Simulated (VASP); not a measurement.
# Ta in VASP: a series of runs

Ta is run at these levels: r2SCAN, PBE, HSE06, PBE-based screened hybrid with 25 % exact exchange; tasks: single point.

Everything below comes from runs of VASP 6.6.1. Logs are shortened: lines on timing, memory, paths and dates and some standing lists are left out, and cuts for length are marked.

### 1 The cell of the first run

Symmetry: P6_3/mmc, No. 194, hexagonal system. The conventional cell has a = 2.900 Å, b = 2.900 Å, c = 5.166 Å, α = 90.00°, β = 90.00°, γ = 120.00°. Ta (site symmetry -6m2) has 12 Ta at 2.90 to 3.08 Å within 3.8 Å.

This isn't the form of Ta at room conditions, which is bcc.

### 2 Single point, r2SCAN, non-collinear spin, zero start, spin-orbit coupling

Contents of POSCAR:

```
Ta
1.0
    2.9003720726      0.0000000000      0.0000000000
   -1.4501860363      2.5117958953      0.0000000000
    0.0000000000      0.0000000000      5.1662740000
Ta
2
Direct
    0.3333333333      0.6666666667      0.2500000000
    0.6666666667      0.3333333333      0.7500000000
```

Contents of INCAR.step1:

```
SYSTEM = Ta
  PREC = Accurate
  ENCUT = 520
  ISMEAR = -1
  SIGMA = 0.05
  LREAL = .False.
  LASPH = .True.
  NELM = 150
  MAGMOM = 0 0 0 0 0 0
  LSORBIT = .True.
  GGA_COMPAT = .False.
  LMAXMIX = 4
  NBANDS = 34
  GGA = PE
  ALGO = Normal
  EDIFF = 1E-4
  LWAVE = .True.
  LCHARG = .False.
```

Contents of INCAR.step2:

```
SYSTEM = Ta
  PREC = Accurate
  ENCUT = 520
  EDIFF = 1E-6
  ISMEAR = -1
  SIGMA = 0.05
  LREAL = .False.
  LASPH = .True.
  NELM = 150
  ALGO = Normal
  ISIF = 2
  LWAVE = .False.
  LCHARG = .False.
  MAGMOM = 0 0 0 0 0 0
  LORBIT = 11
  LSORBIT = .True.
  GGA_COMPAT = .False.
  LORBMOM = .True.
  LMAXMIX = 4
  METAGGA = R2SCAN
  LMIXTAU = .True.
  NBANDS = 34
  ISTART = 1
```

Contents of KPOINTS:

```
regular mesh
0
Gamma
  11 11 5
  0 0 0
```

Potentials or basis: VASP PAW PBE potentials, release 64 (Ta_pv).

Launch:

```sh
> cat potpaw_PBE.64/Ta_pv/POTCAR > POTCAR
> cp INCAR.step1 INCAR
> mpirun -np 1 vasp_ncl > vasp.out
> cp INCAR.step2 INCAR
> mpirun -np 1 vasp_ncl > vasp.out
```

OUTCAR:

```text
SYSTEM = Ta
   PREC = Accurate
   ENCUT = 520
   EDIFF = 1E-6
   ISMEAR = -1
   LREAL = .False.
   LASPH = .True.
   NELM = 150
   ISIF = 2
   LORBIT = 11
   LSORBIT = .True.
   METAGGA = R2SCAN
   ISTART = 1

 ion  position               nearest neighbor table
   1  0.333  0.667  0.250-   2 3.08   2 3.08   2 3.08   2 3.08   2 3.08   2 3.08
   2  0.667  0.333  0.750-   1 3.08   1 3.08   1 3.08   1 3.08   1 3.08   1 3.08

  LATTYP: Found a hexagonal cell.
 ALAT       =     2.9003720726
 C/A-ratio  =     1.7812452577

  Lattice vectors:

 A1 = (   2.9003720726,   0.0000000000,   0.0000000000)
 A2 = (  -1.4501860363,   2.5117958953,   0.0000000000)
 A3 = (   0.0000000000,   0.0000000000,   5.1662740000)

Analysis of symmetry for initial positions (statically):
=====================================================================
 Subroutine PRICEL returns:
 Original cell was already a primitive cell.

 Routine SETGRP: Setting up the symmetry group for a
 hexagonal supercell.

 Subroutine GETGRP returns: Found 24 space group operations
 (whereof 12 operations were pure point group operations)
 out of a pool of 24 trial point group operations.

The static configuration has the point symmetry D_3d.
 The point group associated with its full space group is D_6h.

Analysis of symmetry for dynamics (positions and initial velocities):
=====================================================================
 Subroutine PRICEL returns:
 Original cell was already a primitive cell.

 Routine SETGRP: Setting up the symmetry group for a
 hexagonal supercell.

 Subroutine GETGRP returns: Found 24 space group operations
 (whereof 12 operations were pure point group operations)
 out of a pool of 24 trial point group operations.

The dynamic configuration has the point symmetry D_3d.
 The point group associated with its full space group is D_6h.

Analysis of structural, dynamic, and magnetic symmetry:
=====================================================================
 Subroutine PRICEL returns:
 Original cell was already a primitive cell.

 Routine SETGRP: Setting up the symmetry group for a
 hexagonal supercell.

 Subroutine GETGRP returns: Found 24 space group operations
 (whereof 12 operations were pure point group operations)
 out of a pool of 24 trial point group operations.

The overall configuration has the point symmetry D_3d.
 The point group associated with its full space group is D_6h.

 Subroutine INISYM returns: Found 24 space group operations
 (whereof 12 operations are pure point group operations),
 and found     1 'primitive' translations

----------------------------------------------------------------------------------------

                                     Primitive cell

  volume of cell :      37.6370

  direct lattice vectors                    reciprocal lattice vectors
     2.900372073  0.000000000  0.000000000     0.344783350  0.199060760  0.000000000
    -1.450186036  2.511795895  0.000000000     0.000000000  0.398121520  0.000000000
     0.000000000  0.000000000  5.166274000     0.000000000  0.000000000  0.193563098

  length of vectors
     2.900372073  2.900372073  5.166274000     0.398121520  0.398121520  0.193563098

  position of ions in fractional coordinates (direct lattice)
     0.333333333  0.666666667  0.250000000
     0.666666667  0.333333333  0.750000000

  ion indices of the primitive-cell ions
   primitive index   ion index
                 1           1
                 2           2

----------------------------------------------------------------------------------------

 KPOINTS: regular mesh

Automatic generation of k-mesh.
 Grid dimensions read from file:
 generate k-points for:   11   11    5

 Generating k-lattice:

  Cartesian coordinates                     Fractional coordinates (reciprocal lattice)
     0.031343941  0.018096433  0.000000000     0.090909091 -0.000000000  0.000000000
     0.000000000  0.036192865  0.000000000     0.000000000  0.090909091  0.000000000
     0.000000000  0.000000000  0.038712620     0.000000000  0.000000000  0.200000000

  Length of vectors
     0.036192865  0.036192865  0.038712620

  Shift w.r.t. Gamma in fractional coordinates (k-lattice)
     0.000000000  0.000000000  0.000000000

 Subroutine IBZKPT returns following result:
 ===========================================

 Found     48 irreducible k-points:

 Following reciprocal coordinates:
            Coordinates               Weight
  0.000000  0.000000  0.000000      1.000000
  0.090909  0.000000  0.000000      6.000000
  0.181818  0.000000  0.000000      6.000000
  0.272727  0.000000  0.000000      6.000000
  0.363636 -0.000000  0.000000      6.000000
  0.454545  0.000000  0.000000      6.000000
[... 16 lines left out ...]
  0.090909  0.090909  0.200000     12.000000
[... 36 lines left out ...]
   EFERMI_NEDOS =   21; number of points for ismear=-14 and -15
   IALGO  =     38    algorithm
   IMIX   =      4    mixing-type and parameters
     AMIX     =   0.40;   BMIX     =  1.00
     AMIX_MAG =   1.60;   BMIX_MAG =  1.00
  volume/ion in A,a.u.               =      18.82       126.99
  Fermi-wavevector in a.u.,A,eV,Ry     =   1.368812  2.586680 25.492516  1.873647
  Thomas-Fermi vector in A             =   2.494743
   LORBIT       =     11    0 simple, 1 ext, 2 COOP (PROOUT), +10 PAW based schemes
   METAGGA = R2SCAN    functional components
   LHFCALC =     F    Hartree Fock is set to
   AEXX    =    0.0000 exact exchange contribution
   IVDW    =     0    specifies the selected vdW correction
   LEPSILON=     F    determine dielectric tensor
   LRPA    =     F    only Hartree local field effects (RPA)
  energy-cutoff  :      520.00
  volume of cell :       37.64
 maximum number of plane-waves:      2078
 NGX is ok and might be reduce to    24

 number of electron      22.0000003 magnetization      -0.0000000     -0.0000000     -0.0000000

 number of electron      22.0000003 magnetization       0.0000000     -0.0000000      0.0000000

 number of electron      22.0000003 magnetization      -0.0000000     -0.0000000      0.0000000

 Free energy of the ion-electron system (eV)
  ---------------------------------------------------
  ext. energy  EPLUGINS =         0.00000000
  ---------------------------------------------------
  free energy    TOTEN  =       -97.96191559 eV

  energy without entropy =      -97.94255885  energy(sigma->0) =      -97.95223722

 E-fermi :   5.4424     XC(G=0): -13.5005

 val. band max:        5.4333623519   @ k =   0.2727   0.2727   0.0000
 cond. band min:       5.4505582095   @ k =   0.2727   0.0909   0.4000
 fundamental gap:      0.0171958576
 Fermi energy:         5.4424042055

 k-point     1 :       0.0000    0.0000    0.0000
  band No.  band energies     occupation
      1     -35.0777      1.00000
      2     -35.0777      1.00000
      3     -34.8501      1.00000
      4     -34.8501      1.00000
      5     -27.5925      1.00000
      6     -27.5925      1.00000
[... 877 lines left out ...]
     33      10.7853      0.00000
     34      10.7853      0.00000

 [... further k-points ...]

------------------------ aborting loop because EDIFF is reached ----------------------------------------

  FORCE on cell =-STRESS in cart. coord.  units (eV):
  Direction    XX          YY          ZZ          XY          YZ          ZX
  --------------------------------------------------------------------------------------
  -------------------------------------------------------------------------------------
  Total       -0.8668555     -0.8668555     -0.6147331     -0.0000000     -0.0000000     -0.0000000
  in kB      -36.9013124    -36.9013124    -26.1686738     -0.0000000     -0.0000000     -0.0000000
  external PRESSURE =     -33.3237662 kB  Pullay stress =       0.0000000 kB

 VOLUME and BASIS-vectors are now :
 -----------------------------------------------------------------------------
  energy-cutoff  :      520.00
  volume of cell :       37.64
      direct lattice vectors                 reciprocal lattice vectors
     2.900372073  0.000000000  0.000000000     0.344783350  0.199060760  0.000000000
    -1.450186036  2.511795895  0.000000000     0.000000000  0.398121520  0.000000000
     0.000000000  0.000000000  5.166274000     0.000000000  0.000000000  0.193563098

 POSITION                                       TOTAL-FORCE (eV/Angst)
 -----------------------------------------------------------------------------------
     -0.00000      1.67453      1.29157         0.000000     -0.000000      0.000000
      1.45019      0.83727      3.87471        -0.000000      0.000000      0.000000
 -----------------------------------------------------------------------------------
    total drift:                               -0.000000      0.000000     -0.000000

  FREE ENERGIE OF THE ION-ELECTRON SYSTEM (eV)
  ---------------------------------------------------
  free  energy   TOTEN  =       -97.9619155934 eV

  energy  without entropy=      -97.9425588540  energy(sigma->0) =      -97.95223722

 orbital moment (x)

 # of ion     p       d       tot
 ----------------------------------------
  1         0.000   0.000   0.000
  2        -0.000  -0.000  -0.000
 ----------------------------------------
            0.000  -0.000  -0.000

 orbital moment (y)

 # of ion     p       d       tot
 ----------------------------------------
  1         0.000  -0.000  -0.000
  2         0.000  -0.000  -0.000
 ----------------------------------------
            0.000  -0.000  -0.000

 orbital moment (z)

 # of ion     p       d       tot
 ----------------------------------------
  1        -0.000   0.000  -0.000
  2         0.000   0.000   0.000
 ----------------------------------------
           -0.000   0.000   0.000

 Spin-Orbit-Coupling matrix elements

 Ion:    1  E_soc:     -1.3775086
 l=   1
     0.0000000    -0.2066866    -0.2076413
    -0.2066866     0.0000000    -0.2066866
    -0.2076413    -0.2066866     0.0000000
 l=   2
     0.0000000    -0.0045361     0.0000000    -0.0045361    -0.0181548
    -0.0045361     0.0000000    -0.0138079    -0.0038250    -0.0045361
     0.0000000    -0.0138079     0.0000000    -0.0138079     0.0000000
    -0.0045361    -0.0038250    -0.0138079     0.0000000    -0.0045361
    -0.0181548    -0.0045361     0.0000000    -0.0045361     0.0000000
 l=   3
     0.0000000     0.0000000     0.0000000     0.0000000     0.0000000     0.0000000     0.0000000
     0.0000000     0.0000000     0.0000000     0.0000000     0.0000000     0.0000000     0.0000000
     0.0000000     0.0000000     0.0000000     0.0000000     0.0000000     0.0000000     0.0000000
     0.0000000     0.0000000     0.0000000     0.0000000     0.0000000     0.0000000     0.0000000
     0.0000000     0.0000000     0.0000000     0.0000000     0.0000000     0.0000000     0.0000000
     0.0000000     0.0000000     0.0000000     0.0000000     0.0000000     0.0000000     0.0000000
     0.0000000     0.0000000     0.0000000     0.0000000     0.0000000     0.0000000     0.0000000

 Ion:    2  E_soc:     -1.3775086
 l=   1
     0.0000000    -0.2066866    -0.2076413
    -0.2066866     0.0000000    -0.2066866
    -0.2076413    -0.2066866     0.0000000
 l=   2
     0.0000000    -0.0045361     0.0000000    -0.0045361    -0.0181548
    -0.0045361     0.0000000    -0.0138079    -0.0038250    -0.0045361
     0.0000000    -0.0138079     0.0000000    -0.0138079     0.0000000
    -0.0045361    -0.0038250    -0.0138079     0.0000000    -0.0045361
    -0.0181548    -0.0045361     0.0000000    -0.0045361     0.0000000
 l=   3
     0.0000000     0.0000000     0.0000000     0.0000000     0.0000000     0.0000000     0.0000000
     0.0000000     0.0000000     0.0000000     0.0000000     0.0000000     0.0000000     0.0000000
     0.0000000     0.0000000     0.0000000     0.0000000     0.0000000     0.0000000     0.0000000
     0.0000000     0.0000000     0.0000000     0.0000000     0.0000000     0.0000000     0.0000000
     0.0000000     0.0000000     0.0000000     0.0000000     0.0000000     0.0000000     0.0000000
     0.0000000     0.0000000     0.0000000     0.0000000     0.0000000     0.0000000     0.0000000
     0.0000000     0.0000000     0.0000000     0.0000000     0.0000000     0.0000000     0.0000000

 total charge

# of ion       s       p       d       tot
------------------------------------------
    1        0.385   6.166   2.344   8.895
    2        0.385   6.166   2.344   8.895
--------------------------------------------------
tot          0.770  12.332   4.688  17.790

 magnetization (x)

# of ion       s       p       d       tot
------------------------------------------
    1        0.000   0.000   0.000   0.000
    2        0.000   0.000  -0.000  -0.000
--------------------------------------------------
tot          0.000   0.000   0.000   0.000

 magnetization (y)

# of ion       s       p       d       tot
------------------------------------------
    1       -0.000   0.000   0.000   0.000
    2       -0.000   0.000  -0.000  -0.000
--------------------------------------------------
tot         -0.000   0.000  -0.000  -0.000

 magnetization (z)

# of ion       s       p       d       tot
------------------------------------------
    1        0.000   0.000   0.000   0.000
    2        0.000   0.000   0.000   0.000
--------------------------------------------------
tot          0.000   0.000   0.000   0.000
```

Wall time 5.4 min (1 thread of Intel Xeon Platinum 8488C (Sapphire Rapids), shared host); peak memory 0.34 GiB.

Results:

- Free energy: -97.9619 eV
- Pressure: -3.3 GPa
- Net moment: 0.00 μB per cell
- Valence electrons inside the program's atomic spheres: Ta 8.89

Stress tensor (GPa, compression positive):
```
-3.69  0.00  0.00
 0.00 -3.69  0.00
 0.00  0.00 -2.62
```

Moments on the atoms (μB; x, y, z):
```
Ta  0.00 0.00 0.00
Ta  0.00 0.00 0.00
```

Caveat: the cell stands under tension; the PAW data sets were made with another functional, which shifts forces and pressure a little.

[end of part 1 of 2]
